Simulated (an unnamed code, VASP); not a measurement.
B5As4 in VASP and in the unnamed code

INCAR

```
SYSTEM = B5As4
ALGO = Normal
DIPOL = 0.5 0.5 0.500
EDIFF = 1E-6
ENCUT = 520
GGA = PE
IDIPOL = 3
ISIF = 2
ISMEAR = 0
LASPH = .TRUE.
LCHARG = .FALSE.
LDIPOL = .TRUE.
LREAL = .FALSE.
LWAVE = .FALSE.
NBANDS = 28
NELM = 60
PREC = Accurate
SIGMA = 0.05
```

The input KPOINTS:

```
k-points
0
G
  8 8 1
  0 0 0
```

Contents of POSCAR:

```
B5As4
1.0
    3.4003508741      0.0000000000      0.0000000000
    0.0000000000      3.4003508741      0.0000000000
    0.0000000000      0.0000000000     24.6176446460
B As
5 4
Direct
    0.5000000000      0.5000000000      0.3046595281
    0.0000000000      0.0000000000      0.4023297640
    0.5000000000      0.5000000000      0.5000000000
    0.0000000000      0.0000000000      0.5976702360
    0.5000000000      0.5000000000      0.6953404719
    0.5000000000      0.0000000000      0.3534946461
    0.0000000000      0.5000000000      0.4511648820
    0.5000000000      0.0000000000      0.5488351180
    0.0000000000      0.5000000000      0.6465053539
```

Input for the unnamed code:

```yaml
crystal:
  lattice:
    - [3.4003508741, 0.0, 0.0]
    - [0.0, 3.4003508741, 0.0]
    - [0.0, 0.0, 24.617644646]
  atoms:
    - { symbol: B, position: [0.5, 0.5, 0.3046595281] }
    - { symbol: As, position: [0.5, 0.0, 0.3534946461] }
    - { symbol: B, position: [0.0, 0.0, 0.402329764] }
    - { symbol: As, position: [0.0, 0.5, 0.451164882] }
    - { symbol: B, position: [0.5, 0.5, 0.5] }
    - { symbol: As, position: [0.5, 0.0, 0.548835118] }
    - { symbol: B, position: [0.0, 0.0, 0.597670236] }
    - { symbol: As, position: [0.0, 0.5, 0.6465053539] }
    - { symbol: B, position: [0.5, 0.5, 0.6953404719] }
  periodic: [true, true, false]
basis:
  ecutwfc: 420
kpoints:
  mp_grid: { grid: [8, 8, 1] }
hamiltonian:
  xc: pbe
scf:
  occupations: { method: gaussian, width: 0.05 }
output:
  forces: true
  stress: true
  eigenvalues: true
```

Alike in both runs: task single point; functional PBE; k mesh 8 × 8 × 1; occupations gaussian, width 0.05 eV; no spin polarisation.

```csv
,VASP,unnamed code
version,VASP 6.6.1,unnamed code
potentials or method,"VASP PAW PBE potentials, release 64 (B, As)","scalar-relativistic, plane waves, PAW"
plane-wave cutoff (eV),520,420
valence electrons in the cell,35,75
```

|  | VASP | unnamed code | unnamed code less VASP |
| --- | --- | --- | --- |
| gap on the k mesh at the Fermi level (eV) | none | none | - |
| rms of the force components (eV/Å) | 0.483 | 0.488 | +0.0051 |

A gap of «none» marks a metal or a gap that the smearing closes. VASP's potentials hold 35 valence electrons a cell and the unnamed code's 75, so a difference there can come from the potentials and not from the codes. The unnamed code's warnings: slab cell height set.

How long it took:

|  | VASP | unnamed code |
| --- | --- | --- |
| wall time | not given | 73 s |
| run on | 1 core | 1 thread |
| processor | Intel Xeon 6975P-C (Granite Rapids) | Intel Xeon at 2.5 GHz (Skylake/Cascade Lake) |
| launch command | `mpirun -np 1 vasp_std > vasp.out` | `dft run input.yaml --threads 1 --pin off --max-ram 2560MiB --backend cpu --events-out ev --progress --plain --runs-dir out` |

Each run was timed once on a shared host, so it is rough. A run may also have computed things that aren't shown. The unnamed code was a development build. These times show the scale of the cost.
